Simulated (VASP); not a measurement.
**FrS: single point with PBEsol**

FrS:

```
Fr S
1.0
     4.77565    0.00000    0.00000
     0.00000    4.77565    0.00000
     0.00000    0.00000    4.77565
Fr S
1 1
Cartesian
  0.0000 0.0000 0.0000
  2.3878 2.3878 2.3878
```

```
Program             : VASP 6.6.1
Task                : single point
Functional          : PBEsol
Potentials or basis : VASP PAW PBE potentials, release 64 (Fr_sv, S)
Cutoff              : 500 eV
k mesh              : 4 × 4 × 4
Occupations         : gaussian, width 0.05 eV
Spin                : no spin polarisation
```

```
Pressure               : -2.7 GPa
Band gap on the k mesh : zero (an odd number of electrons rules out a gap without spin polarisation)
```

Levels at points of the mesh, in eV from the Fermi level:
```csv
k point,band 4,band 5,band 6,band 7,band 8,band 9,band 10,band 11
"(0.00, 0.00, 0.00)",-6.39,-6.39,0.05,0.05,0.05,2.65,4.42,4.42
"(0.50, 0.00, 0.00)",-6.34,-6.34,-0.88,-0.03,-0.03,5.04,5.22,5.97
"(0.50, 0.50, 0.00)",-6.73,-6.30,-0.35,-0.35,0.08,4.12,4.68,6.43
"(0.50, 0.50, 0.50)",-6.65,-6.65,-0.63,-0.63,-0.63,6.60,6.60,6.60
```

Wall time 13 s on 1 thread of AMD EPYC 7R13 Processor (Zen 3), with other jobs on the host, peak memory 0.18 GiB.

Caveat: the PAW data sets were made with another functional, which shifts forces and pressure a little; spin-orbit coupling is left out, which moves the levels of the heavy elements; an odd number of electrons without spin polarisation forces a metal; a magnetic or distorted state may lie lower.
